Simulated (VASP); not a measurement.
# Sb (Cmce) in VASP: single point with PBEsol

Aim: the single point of Sb with PBEsol.

All numbers are computed with VASP 6.6.1; they aren't measurements. Logs are shortened: lines on timing, memory, paths and dates and some standing lists are left out, and cuts for length are marked.

### 1 The cell of the first run

It takes space group Cmce (No. 64, orthorhombic). The conventional cell has a = 5.405 Å, b = 3.814 Å, c = 10.102 Å, α = 90.00°, β = 90.00°, γ = 90.00°. Within 4.1 Å of Sb (site symmetry m) lie 14 Sb at 3.08 to 3.81 Å.

### 2 Single point, PBEsol

File INCAR:

```
SYSTEM = Sb
PREC = Accurate
ENCUT = 500
EDIFF = 1E-6
ISMEAR = 0
SIGMA = 0.1
LREAL = .False.
LASPH = .True.
NELM = 120
ALGO = Normal
ISIF = 2
LWAVE = .False.
LCHARG = .False.
GGA = PS
NBANDS = 18
GGA_COMPAT = .False.
```

File KPOINTS:

```
regular mesh
0
Gamma
  6 6 2
  0 0 0
```

File POSCAR:

```
Sb
1.0
    2.7025062054     -1.9069726425      0.0000000000
    2.7025062054      1.9069726425      0.0000000000
    0.0000000000      0.0000000000     10.1018411890
Sb
4
Direct
    0.7582959670      0.2417040330      0.1301922818
    0.7417040330      0.2582959670      0.6301922818
    0.2417040330      0.7582959670      0.8698077182
    0.2582959670      0.7417040330      0.3698077182
```

Potentials or basis: VASP PAW PBE potentials, release 64 (Sb).

Launch:

```console
$ cat potpaw_PBE.64/Sb/POTCAR > POTCAR
$ mpirun -np 1 vasp_std > vasp.out
```

OUTCAR:

```text
SYSTEM = Sb
   PREC = Accurate
   ENCUT = 500
   EDIFF = 1E-6
   ISMEAR = 0
   LREAL = .False.
   LASPH = .True.
   NELM = 120
   ISIF = 2
   GGA = PS

 ion  position               nearest neighbor table
   1  0.758  0.242  0.130-   4 3.08   4 3.08   3 3.21   3 3.29   4 3.63   4 3.63   3 3.77   3 3.77

   2  0.742  0.258  0.630-   3 3.08   3 3.08   4 3.21   4 3.29   3 3.63   3 3.63   4 3.77   4 3.77

   3  0.242  0.758  0.870-   2 3.08   2 3.08   1 3.21   1 3.29   2 3.63   2 3.63   1 3.77   1 3.77

   4  0.258  0.742  0.370-   1 3.08   1 3.08   2 3.21   2 3.29   1 3.63   1 3.63   2 3.77   2 3.77

  LATTYP: Found a base centered orthorhombic cell.
 ALAT       =     3.8139452850
 B/A-ratio  =     1.4171709364
 C/A-ratio  =     2.6486591794

  Lattice vectors:

 A1 = (  -2.7025062054,  -1.9069726425,   0.0000000000)
 A2 = (   2.7025062054,  -1.9069726425,   0.0000000000)
 A3 = (   0.0000000000,   0.0000000000,  10.1018411890)

Analysis of symmetry for initial positions (statically):
=====================================================================
 Subroutine PRICEL returns:
 Original cell was already a primitive cell.

 Routine SETGRP: Setting up the symmetry group for a
 base centered orthorhombic supercell.

 Subroutine GETGRP returns: Found  8 space group operations
 (whereof  4 operations were pure point group operations)
 out of a pool of  8 trial point group operations.

The static configuration has the point symmetry C_2h.
 The point group associated with its full space group is D_2h.

Analysis of symmetry for dynamics (positions and initial velocities):
=====================================================================
 Subroutine PRICEL returns:
 Original cell was already a primitive cell.

 Routine SETGRP: Setting up the symmetry group for a
 base centered orthorhombic supercell.

 Subroutine GETGRP returns: Found  8 space group operations
 (whereof  4 operations were pure point group operations)
 out of a pool of  8 trial point group operations.

The dynamic configuration has the point symmetry C_2h.
 The point group associated with its full space group is D_2h.

 Subroutine INISYM returns: Found  8 space group operations
 (whereof  4 operations are pure point group operations),
 and found     1 'primitive' translations

----------------------------------------------------------------------------------------

                                     Primitive cell

  volume of cell :     104.1218

  direct lattice vectors                    reciprocal lattice vectors
     2.702506205 -1.906972642  0.000000000     0.185013451 -0.262195686  0.000000000
     2.702506205  1.906972642  0.000000000     0.185013451  0.262195686  0.000000000
[... 96 lines left out ...]
   ISYM   =      2    0-nonsym 1-usesym 2-fastsym
   POTIM  = 0.5000    time-step for ionic-motion
   TEBEG  =    0.0;   TEEND  =   0.0 temperature during run
   PSTRESS=    0.0 pullay stress
   NELECT =      20.0000    total number of electrons
   NUPDOWN=      -1.0000    fix difference up-down
   EMIN   =  10.00;   EMAX   =-10.00  energy-range for DOS
   EFERMI =   0.00;   METHOD = LEGACY
   ISMEAR =     0;   SIGMA  =   0.10  broadening in eV -4-tet -1-fermi 0-gaus
   EFERMI_NEDOS =   21; number of points for ismear=-14 and -15
   IALGO  =     38    algorithm
   IMIX   =      4    mixing-type and parameters
     AMIX     =   0.40;   BMIX     =  1.00
     AMIX_MAG =   1.60;   BMIX_MAG =  1.00
  volume/ion in A,a.u.               =      26.03       175.66
  Fermi-wavevector in a.u.,A,eV,Ry     =   0.944578  1.784993 12.139481  0.892227
  Thomas-Fermi vector in A             =   2.072396
   LORBIT       =      0    0 simple, 1 ext, 2 COOP (PROOUT), +10 PAW based schemes
   GGA     = PS    functional components
   LHFCALC =     F    Hartree Fock is set to
   AEXX    =    0.0000 exact exchange contribution
   IVDW    =     0    specifies the selected vdW correction
   LEPSILON=     F    determine dielectric tensor
   LRPA    =     F    only Hartree local field effects (RPA)
 non-spin polarized calculation
 Gauss-broadening in eV      SIGMA  =   0.10
  energy-cutoff  :      500.00
  volume of cell :      104.12
 maximum number of plane-waves:      2677
   NGX = 13   NGY = 13   NGZ = 37

 number of electron      20.0000001 magnetization

 Free energy of the ion-electron system (eV)
  ---------------------------------------------------
  ext. energy  EPLUGINS =         0.00000000
  ---------------------------------------------------
  free energy    TOTEN  =       -17.56098601 eV

  energy without entropy =      -17.55185999  energy(sigma->0) =      -17.55642300

 E-fermi :   8.6617     XC(G=0): -10.4729

 val. band max:        8.5903736012   @ k =   0.5000   0.3333   0.0000
 cond. band min:       8.6735955466   @ k =  -0.1667   0.1667   0.5000
 fundamental gap:      0.0832219454
 Fermi energy:         8.6617137398

 k-point     1 :       0.0000    0.0000    0.0000
  band No.  band energies     occupation
      1      -4.4176      2.00000
      2      -3.2139      2.00000
      3      -2.6017      2.00000
      4       0.5402      2.00000
      5       3.1249      2.00000
      6       8.9468      0.00006
[... 481 lines left out ...]
      5       4.3581      2.00000
      6       4.3581      2.00000
[... 10 lines left out ...]
     17      13.4103      0.00000
     18      13.4103      0.00000

 [... further k-points ...]

------------------------ aborting loop because EDIFF is reached ----------------------------------------

  FORCE on cell =-STRESS in cart. coord.  units (eV):
  Direction    XX          YY          ZZ          XY          YZ          ZX
  --------------------------------------------------------------------------------------
  -------------------------------------------------------------------------------------
  Total       -0.0735155      0.0564440      0.2251897      0.0000000      0.0000000      0.0000000
  in kB       -1.1312224      0.8685335      3.4651124      0.0000000      0.0000000      0.0000000
  external PRESSURE =       1.0674745 kB  Pullay stress =       0.0000000 kB

 VOLUME and BASIS-vectors are now :
 -----------------------------------------------------------------------------
  energy-cutoff  :      500.00
  volume of cell :      104.12
      direct lattice vectors                 reciprocal lattice vectors
     2.702506205 -1.906972642  0.000000000     0.185013451 -0.262195686  0.000000000
     2.702506205  1.906972642  0.000000000     0.185013451  0.262195686  0.000000000
     0.000000000  0.000000000 10.101841189     0.000000000  0.000000000  0.098991855

 POSITION                                       TOTAL-FORCE (eV/Angst)
 -----------------------------------------------------------------------------------
      2.70251     -0.98513      1.31518         0.000000      0.016901     -0.027675
      2.70251     -0.92185      6.36610         0.000000     -0.016901     -0.027675
      2.70251      0.98513      8.78666         0.000000     -0.016901      0.027675
      2.70251      0.92185      3.73574         0.000000      0.016901      0.027675
 -----------------------------------------------------------------------------------
    total drift:                               -0.000000      0.000000     -0.000000

  FREE ENERGIE OF THE ION-ELECTRON SYSTEM (eV)
  ---------------------------------------------------
  free  energy   TOTEN  =       -17.5609860100 eV

  energy  without entropy=      -17.5518599923  energy(sigma->0) =      -17.55642300
```

OSZICAR:

```text
N       E                     dE             d eps       ncg     rms          rms(c)
DAV:   1     0.842622513138E+02    0.84262E+02   -0.66561E+03   936   0.864E+02
DAV:   2    -0.120127989674E+02   -0.96275E+02   -0.92639E+02  1226   0.148E+02
DAV:   3    -0.175301313766E+02   -0.55173E+01   -0.54080E+01  1204   0.392E+01
DAV:   4    -0.175898525581E+02   -0.59721E-01   -0.59316E-01  1024   0.442E+00
DAV:   5    -0.175905004808E+02   -0.64792E-03   -0.64788E-03  1106   0.551E-01    0.365E+00
DAV:   6    -0.175708843945E+02    0.19616E-01   -0.10226E-02  1038   0.474E-01    0.210E+00
DAV:   7    -0.175610491503E+02    0.98352E-02   -0.18156E-02   990   0.603E-01    0.733E-02
DAV:   8    -0.175609880894E+02    0.61061E-04   -0.83177E-04  1000   0.162E-01    0.324E-02
DAV:   9    -0.175609874079E+02    0.68149E-06   -0.69848E-05  1108   0.453E-02    0.150E-02
DAV:  10    -0.175609863821E+02    0.10258E-05   -0.13957E-06   740   0.746E-03    0.252E-03
DAV:  11    -0.175609860100E+02    0.37216E-06   -0.28748E-07   526   0.290E-03
   1 F= -.17560986E+02 E0= -.17556423E+02  d E =-.912602E-02
```

stdout:

```text
POSCAR found type information on POSCAR Sb
 POSCAR found :  1 types and       4 ions
 scaLAPACK will be used
 -----------------------------------------------------------------------------
|                                                                             |
|                                                                             |
|     You enforced a specific xc type in the INCAR file but a different       |
|     I HOPE YOU KNOW WHAT YOU ARE DOING!                                     |
|                                                                             |
 -----------------------------------------------------------------------------

 LDA part: xc-table for (Slater+PW92), standard interpolation
 POSCAR, INCAR and KPOINTS ok, starting setup
 FFT: planning ... GRIDC
 FFT: planning ... GRID_SOFT
 FFT: planning ... GRID
 WAVECAR not read
 entering main loop
```

Wall time 38 s (1 thread of Intel Xeon 8481C, shared host); peak memory 0.21 GiB.

What came out:

* Free energy: -17.5610 eV
* Pressure: 0.1 GPa
* Largest force: 0.032 eV/Å
* Band gap on the k mesh: zero (bands 10 and 11 overlap by 5.83 eV)

Forces in eV/Å, atoms in the order of the input:
```
Sb   0.000  0.017 -0.028
Sb   0.000 -0.017 -0.028
Sb   0.000 -0.017  0.028
Sb   0.000  0.017  0.028
```

Caveat: the PAW data sets were made with another functional, which shifts forces and pressure a little; spin-orbit coupling is left out, which moves the levels of the heavy elements.

The gap in the log of VASP goes by the Fermi energy; the results here count the filled bands.